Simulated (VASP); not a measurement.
# TiMoSe4 (F-43m) in VASP: a series of runs

TiMoSe4 is run at these levels: PBE; tasks: single point, relaxation of cell and atoms.

Program: VASP 6.6.1. These are calculated values, not measurements. Logs are shortened: lines on timing, memory, paths and dates and some standing lists are left out, and cuts for length are marked.

**1. The cell of the first run**

Symmetry: F-43m, No. 216, cubic system. The conventional cell has a = 7.846 Å, b = 7.846 Å, c = 7.846 Å, α = 90.00°, β = 90.00°, γ = 90.00°. Ti (site symmetry -43m) has 12 Se at 3.25 Å and 4 Mo at 3.40 Å within 4.3 Å. Within 4.3 Å of Mo (site symmetry -43m) lie 12 Se at 3.25 Å and 4 Ti at 3.40 Å. Se (site symmetry 3m) has 6 Se at 2.77 to 2.78 Å and 3 Mo at 3.25 Å and 3 Ti at 3.25 Å within 3.7 Å.

The cell was generated, and may not be a known phase.

**2. Single point, PBE, collinear spin**

INCAR

```
PREC     = Accurate       # precision mode
ENCUT    = 500            # plane-wave cutoff, eV
EDIFF    = 1E-6           # SCF threshold, eV
ISMEAR   = 0              # smearing method
SIGMA    = 0.1            # smearing width, eV
LREAL    = False          # projectors in reciprocal space
LASPH    = True           # aspherical terms in the spheres
NELM     = 200            # most SCF steps
ALGO     = Normal         # electronic algorithm
ISIF     = 2              # what is computed and relaxed
LWAVE    = False          # write WAVECAR
LCHARG   = False          # write CHGCAR
ISPIN    = 2              # spin polarisation
MAGMOM   = 1 -1 0 0 0 0   # initial moments
LORBIT   = 11             # projections on sites
LMAXMIX  = 4              # l up to which the mixer works
GGA      = PE             # functional
NBANDS   = 38             # bands
GGA_COMPAT= False
```

KPOINTS

```
Automatic mesh
0
Gamma
  4 4 4
```

POSCAR

```
TiMoSe4
1.0
    0.0000000000      3.9231038304      3.9231038304
    3.9231038304      0.0000000000      3.9231038304
    3.9231038304      3.9231038304      0.0000000000
Ti Mo Se
1 1 4
Direct
    0.0000000000      0.0000000000      0.0000000000
    0.2500000000      0.2500000000      0.2500000000
    0.6249234519      0.6249234519      0.1252296444
    0.6249234519      0.6249234519      0.6249234519
    0.6249234519      0.1252296444      0.6249234519
    0.1252296444      0.6249234519      0.6249234519
```

Potentials or basis: VASP PAW PBE potentials, release 64 (Ti_sv, Mo_sv, Se).

The run is started by

```console
$ cat potpaw_PBE.64/Ti_sv/POTCAR potpaw_PBE.64/Mo_sv/POTCAR potpaw_PBE.64/Se/POTCAR > POTCAR
$ mpirun -np 1 vasp_std > vasp.out
```

OUTCAR:

```text
PREC = Accurate
   ENCUT = 500
   EDIFF = 1E-6
   ISMEAR = 0
   LREAL = False
   LASPH = True
   NELM = 200
   ISIF = 2
   ISPIN = 2
   LORBIT = 11
   GGA = PE

 ion  position               nearest neighbor table
   1  0.000  0.000  0.000-
   2  0.250  0.250  0.250-
   3  0.625  0.625  0.125-   4 2.77   5 2.77   6 2.77   5 2.78   6 2.78   4 2.78
   4  0.625  0.625  0.625-   3 2.77   5 2.77   6 2.77   6 2.78   5 2.78   3 2.78
   5  0.625  0.125  0.625-   3 2.77   4 2.77   6 2.77   6 2.78   3 2.78   4 2.78
   6  0.125  0.625  0.625-   3 2.77   4 2.77   5 2.77   5 2.78   3 2.78   4 2.78

  LATTYP: Found a face centered cubic cell.
 ALAT       =     7.8462076608

  Lattice vectors:

 A1 = (   0.0000000000,   3.9231038304,   3.9231038304)
 A2 = (   3.9231038304,   0.0000000000,   3.9231038304)
 A3 = (   3.9231038304,   3.9231038304,   0.0000000000)

Analysis of symmetry for initial positions (statically):
=====================================================================
 Subroutine PRICEL returns:
 Original cell was already a primitive cell.

 Routine SETGRP: Setting up the symmetry group for a
 face centered cubic supercell.

 Subroutine GETGRP returns: Found 24 space group operations
 (whereof 24 operations were pure point group operations)
 out of a pool of 48 trial point group operations.

The static configuration has the point symmetry T_d .

Analysis of symmetry for dynamics (positions and initial velocities):
=====================================================================
 Subroutine PRICEL returns:
 Original cell was already a primitive cell.

 Routine SETGRP: Setting up the symmetry group for a
 face centered cubic supercell.

 Subroutine GETGRP returns: Found 24 space group operations
 (whereof 24 operations were pure point group operations)
 out of a pool of 48 trial point group operations.

The dynamic configuration has the point symmetry T_d .

Analysis of structural, dynamic, and magnetic symmetry:
=====================================================================
 Subroutine PRICEL returns:
 Original cell was already a primitive cell.

 Routine SETGRP: Setting up the symmetry group for a
 face centered cubic supercell.

 Subroutine GETGRP returns: Found 24 space group operations
 (whereof 24 operations were pure point group operations)
 out of a pool of 48 trial point group operations.

The overall configuration has the point symmetry T_d .

 Subroutine INISYM returns: Found 24 space group operations
[... 123 lines left out ...]
 maximum number of plane-waves:      3119
   NGX = 21   NGY = 21   NGZ = 21

 number of electron      50.0000000 magnetization       0.0000000

 number of electron      50.0000006 magnetization      -0.8689057

 Free energy of the ion-electron system (eV)
  ---------------------------------------------------
  ext. energy  EPLUGINS =         0.00000000
  ---------------------------------------------------
  free energy    TOTEN  =       -26.56052394 eV

  energy without entropy =      -26.50960389  energy(sigma->0) =      -26.53506392

 E-fermi :   7.2415     XC(G=0): -10.8154

 val. band max:        7.2287084308   @ k =  -0.2500   0.2500   0.0000
 cond. band min:       7.2607507349   @ k =  -0.2500   0.5000   0.2500
 fundamental gap:      0.0320423041
 Fermi energy:         7.2414851772

 spin component 1

 k-point     1 :       0.0000    0.0000    0.0000
  band No.  band energies     occupation
      1     -52.9669      1.00000
      2     -50.8622      1.00000
      3     -27.1246      1.00000
      4     -27.1246      1.00000
      5     -27.1246      1.00000
      6     -26.9618      1.00000
[... 309 lines left out ...]
     36      10.9609      0.00000
     37      12.0608      0.00000
 Fermi energy:         7.2414851772

 spin component 2

 k-point     1 :       0.0000    0.0000    0.0000
  band No.  band energies     occupation
      1     -54.3948      1.00000
      2     -49.7670      1.00000
      3     -28.5466      1.00000
      4     -28.5466      1.00000
      5     -28.5466      1.00000
      6     -26.0243      1.00000
[... 309 lines left out ...]
     36      11.0595      0.00000
     37      12.1095      0.00000
 [bands above 37 left out]

------------------------ aborting loop because EDIFF is reached ----------------------------------------

  FORCE on cell =-STRESS in cart. coord.  units (eV):
  Direction    XX          YY          ZZ          XY          YZ          ZX
  --------------------------------------------------------------------------------------
  -------------------------------------------------------------------------------------
  Total        0.0519843      0.0519843      0.0519843      0.0000000      0.0000000      0.0000000
  in kB        0.6897049      0.6897049      0.6897049      0.0000000      0.0000000      0.0000000
  external PRESSURE =       0.6897049 kB  Pullay stress =       0.0000000 kB

 VOLUME and BASIS-vectors are now :
 -----------------------------------------------------------------------------
  energy-cutoff  :      500.00
  volume of cell :      120.76
      direct lattice vectors                 reciprocal lattice vectors
     0.000000000  3.923103830  3.923103830    -0.127450106  0.127450106  0.127450106
     3.923103830  0.000000000  3.923103830     0.127450106 -0.127450106  0.127450106
     3.923103830  3.923103830  0.000000000     0.127450106  0.127450106 -0.127450106

 POSITION                                       TOTAL-FORCE (eV/Angst)
 -----------------------------------------------------------------------------------
      0.00000      0.00000      0.00000        -0.000000     -0.000000      0.000000
      1.96155      1.96155      1.96155        -0.000000     -0.000000      0.000000
      2.94293      2.94293      4.90328         0.000989      0.000989     -0.000989
      4.90328      4.90328      4.90328        -0.000989     -0.000989     -0.000989
      2.94293      4.90328      2.94293         0.000989     -0.000989      0.000989
      4.90328      2.94293      2.94293        -0.000989      0.000989      0.000989
 -----------------------------------------------------------------------------------
    total drift:                                0.000000      0.000000      0.000000

  FREE ENERGIE OF THE ION-ELECTRON SYSTEM (eV)
  ---------------------------------------------------
  free  energy   TOTEN  =       -26.5605239405 eV

  energy  without entropy=      -26.5096038950  energy(sigma->0) =      -26.53506392

 total charge

# of ion       s       p       d       tot
------------------------------------------
    1        2.131   6.000   1.876  10.007
    2        2.187   6.015   3.858  12.060
    3        1.547   2.092   0.086   3.724
    4        1.547   2.092   0.086   3.724
    5        1.547   2.092   0.086   3.724
    6        1.547   2.092   0.086   3.724
--------------------------------------------------
tot         10.506  20.382   6.076  36.965

 magnetization (x)

# of ion       s       p       d       tot
------------------------------------------
    1        0.025   0.008   1.082   1.114
    2       -0.025  -0.011  -2.150  -2.186
    3       -0.000   0.032   0.002   0.034
    4       -0.000   0.032   0.002   0.034
    5       -0.000   0.032   0.002   0.034
    6       -0.000   0.032   0.002   0.034
--------------------------------------------------
tot         -0.002   0.124  -1.059  -0.937
```

stdout:

```text
POSCAR found type information on POSCAR TiMoSe
 POSCAR found :  3 types and       6 ions
 scaLAPACK will be used
 LDA part: xc-table for (Slater+PW92), standard interpolation
 POSCAR, INCAR and KPOINTS ok, starting setup
 FFT: planning ... GRIDC
 FFT: planning ... GRID_SOFT
 FFT: planning ... GRID
 WAVECAR not read
 entering main loop
```

Run time: 4.2 min. Hardware: 1 thread of Oxide Virtual Turin-like, shared host; peak memory 0.28 GiB.

What came out:

```yaml
Free_energy: -26.5605 eV
Pressure: 0.1 GPa
Net_moment: -0.87 μB per cell
Site_moments: Ti +1.11; Mo -2.19; Se +0.03 μB
Valence_electrons_inside_the_program's_atomic_spheres: Ti 10.01; Mo 12.06; Se 3.72
```

**3. Single point, PBE, collinear spin**

This run uses another cell than the first one, of 20.23 Å³/atom.

INCAR

```
SYSTEM = TiMoSe4
PREC     = Accurate       ! precision mode
ENCUT    = 500            ! plane-wave cutoff, eV
EDIFF    = 1E-6           ! SCF threshold, eV
ISMEAR   = 0              ! smearing method
SIGMA    = 0.1            ! smearing width, eV
LREAL    = .False.        ! projectors in reciprocal space
LASPH    = .True.         ! aspherical terms in the spheres
NELM     = 200            ! most SCF steps
ALGO     = Normal         ! electronic algorithm
ISIF     = 2              ! what is computed and relaxed
LWAVE    = .False.        ! write WAVECAR
LCHARG   = .False.        ! write CHGCAR
ISPIN    = 2              ! spin polarisation
MAGMOM   = 1.35 -2.48 0 0 0 0 ! initial moments
LORBIT   = 11             ! projections on sites
LMAXMIX  = 4              ! l up to which the mixer works
GGA      = PE             ! functional
NBANDS   = 38             ! bands
GGA_COMPAT= .False.
```

KPOINTS

```
regular mesh
0
Gamma
  8 8 8
  0 0 0
```

POSCAR

```
TiMoSe4
1.0
    0.0000000000      3.9299246738      3.9299246738
    3.9299246738      0.0000000000      3.9299246738
    3.9299246738      3.9299246738      0.0000000000
Ti Mo Se
1 1 4
Direct
    0.0000000000      0.0000000000      0.0000000000
    0.7500000000      0.7500000000      0.7500000000
    0.3752024814      0.3752024814      0.3752024814
    0.3752024814      0.8743925559      0.3752024814
    0.8743925559      0.3752024814      0.3752024814
    0.3752024814      0.3752024814      0.8743925559
```

Potentials or basis: VASP PAW PBE potentials, release 64 (Ti_sv, Mo_sv, Se).

The run is started by

```console
$ cat potpaw_PBE.64/Ti_sv/POTCAR potpaw_PBE.64/Mo_sv/POTCAR potpaw_PBE.64/Se/POTCAR > POTCAR
$ mpirun -np 1 vasp_std > vasp.out
```

It took 10 min on 1 thread of Oxide Virtual Turin-like, shared host; peak memory 0.41 GiB.

It converged, with:

| Quantity | Value |
| --- | --- |
| Free energy | -26.8140 eV |
| Pressure | 0.1 GPa |
| Net moment | -1.31 μB per cell |
| Site moments | Ti +1.22; Mo -2.49; Se +0.01 μB |
| Valence electrons inside the program's atomic spheres | Ti 10.01; Mo 12.07; Se 3.72 |

Levels at points of the mesh, in eV from the Fermi level:
Spin up:
```tsv
k point	band 20	band 21	band 22	band 23	band 24	band 25	band 26	band 27	band 28	band 29
(0.00, 0.00, 0.00)	-0.46	-0.46	-0.46	0.81	0.81	1.07	1.07	1.07	1.25	1.25
(0.50, 0.00, 0.00)	-3.21	-2.95	-1.33	0.09	0.09	0.21	0.36	0.36	0.94	0.94
(0.50, 0.50, 0.00)	-3.13	-3.07	-3.07	-0.69	-0.69	0.12	0.16	0.92	0.97	0.97
```
Spin down:
```csv
k point,band 22,band 23,band 24,band 25,band 26,band 27,band 28,band 29,band 30,band 31
"(0.00, 0.00, 0.00)",-0.96,0.01,0.01,1.09,1.09,1.09,1.41,1.41,1.41,1.73
"(0.50, 0.00, 0.00)",-1.79,-0.78,-0.78,-0.13,-0.13,0.10,1.00,1.00,1.19,1.58
"(0.50, 0.50, 0.00)",-3.01,-1.19,-1.19,-0.90,-0.52,0.53,0.99,1.18,1.18,1.35
```

**4. Relaxation of cell and atoms, PBE, collinear spin**

This run uses another cell than the first one, of 26.67 Å³/atom.

INCAR

```
SYSTEM = TiMoSe4
PREC     = Accurate       ! precision mode
ENCUT    = 500            ! plane-wave cutoff, eV
EDIFF    = 1E-7           ! SCF threshold, eV
ISMEAR   = 0              ! smearing method
SIGMA    = 0.1            ! smearing width, eV
LREAL    = .FALSE.        ! projectors in reciprocal space
LASPH    = .TRUE.         ! aspherical terms in the spheres
NELM     = 200            ! most SCF steps
ALGO     = Normal         ! electronic algorithm
ISIF     = 3              ! what is computed and relaxed
LWAVE    = .FALSE.        ! write WAVECAR
LCHARG   = .FALSE.        ! write CHGCAR
ISPIN    = 2              ! spin polarisation
MAGMOM   = 1 -1 0 0 0 0   ! initial moments
LORBIT   = 11             ! projections on sites
LMAXMIX  = 4              ! l up to which the mixer works
GGA      = PE             ! functional
IBRION   = 2              ! ionic algorithm
NSW      = 90             ! ionic steps
EDIFFG   = -0.04          ! ionic threshold
GGA_COMPAT= .FALSE.      
NELMIN   = 4
```

KPOINTS

```
Automatic mesh
0
G
  4 4 4
  0 0 0
```

POSCAR

```
TiMoSe4
1.0
    0.0000000000      4.3088511100      4.3088511100
    4.3088511100      0.0000000000      4.3088511100
    4.3088511100      4.3088511100      0.0000000000
Ti Mo Se
1 1 4
Direct
    0.0000000000      0.0000000000      0.0000000000
    0.2500000000      0.2500000000      0.2500000000
    0.6249890000      0.6249890000      0.1250330100
    0.6249890000      0.6249890000      0.6249890000
    0.6249890000      0.1250330100      0.6249890000
    0.1250330100      0.6249890000      0.6249890000
```

The run is started by

```console
$ cat potpaw_PBE.64/Ti_sv/POTCAR potpaw_PBE.64/Mo_sv/POTCAR potpaw_PBE.64/Se/POTCAR > POTCAR
$ mpirun -np 1 vasp_std > vasp.out
```

Wall time 14 min (1 thread of Oxide Virtual Turin-like, shared host); peak memory 0.42 GiB.

Results (log left out):

* Free energy: -26.5664 eV
* Relaxed volume: 20.15 Å³/atom
* Relaxed cell: a = 5.551 Å, b = 5.551 Å, c = 5.551 Å, α = 60.00°, β = 60.00°, γ = 60.00°
* Space group after relaxing (to 0.1 Å): F-43m (No. 216)
* Energy gained by relaxing: 186.3 meV/atom
* Ionic steps: 4
* Pressure after relaxing: 0.0 GPa
* Net moment: -0.89 μB per cell
* Site moments: Ti +1.12; Mo -2.20; Se +0.03 μB
* Valence electrons inside the program's atomic spheres: Ti 10.01; Mo 12.06; Se 3.72

The path:
```
step  energy change (eV)  largest force (eV/Å)  pressure (GPa)  volume (Å³)
   1              0.0000                0.0111           -7.75       160.00
   2             -1.0066                0.0226           -3.08       131.96
   3             -1.1133                0.0377           -0.65       123.05
   4             -1.1175                0.0377            0.02       120.93
```

Final structure:
```xyz
6
Lattice="0.0000 3.9249 3.9249 3.9249 0.0000 3.9249 3.9249 3.9249 0.0000" Properties=species:S:1:pos:R:3 pbc="T T T"
Ti    7.8499    7.8499    7.8499
Mo    1.9625    1.9625    1.9625
Se    2.9434    2.9434    4.9065
Se    4.9065    4.9065    4.9065
Se    2.9434    4.9065    2.9434
Se    4.9065    2.9434    2.9434
```

Levels at points of the mesh, in eV from the Fermi level:
Spin up:
```tsv
k point	band 22	band 23	band 24	band 25	band 26	band 27
(0.00, 0.00, 0.00)	-0.48	0.73	0.73	1.09	1.09	1.19
(0.50, 0.00, 0.00)	-1.37	0.07	0.07	0.19	0.31	0.31
(0.50, 0.50, 0.00)	-3.08	-0.72	-0.72	0.09	0.16	0.80
```
Spin down:
```csv
k point,band 23,band 24,band 25,band 26,band 27,band 28,band 29,band 30
"(0.00, 0.00, 0.00)",0.03,0.03,1.15,1.15,1.15,1.36,1.36,1.36
"(0.50, 0.00, 0.00)",-0.77,-0.77,-0.09,-0.09,0.11,0.99,0.99,1.24
"(0.50, 0.50, 0.00)",-1.17,-1.17,-0.87,-0.48,0.55,1.00,1.11,1.11
```

Caveat: the volume moved by over 15 % at a fixed basis, so the end points are rough.

**5. Summary**

```tsv
task	cell	k mesh	gap on the mesh (eV)	pressure (GPa)	moment (μB)
single point	a = 5.548 Å, angles 60.0°, 6 atoms, atomic positions A	4 × 4 × 4	none	0.1	0.87
single point	a = 5.558 Å, angles 60.0°, 6 atoms, atomic positions B	8 × 8 × 8	none	0.1	1.31
relaxation of cell and atoms	relaxed from a = 6.094 Å, angles 60.0°, 6 atoms, atomic positions C	4 × 4 × 4	none	0.0	0.89
```

Alike in all rows: level PBE; potentials or basis VASP PAW PBE potentials, release 64 (Ti_sv, Mo_sv, Se); spin collinear; cutoff (eV) 500; smearing gaussian 0.1 eV.

Caveats: the volume moved by over 15 % at a fixed basis, so the end points are rough (at least some runs).

Absolute energies hang on the potentials; compare differences alone.

The gap in the log of VASP goes by the Fermi energy; the results here count the filled bands.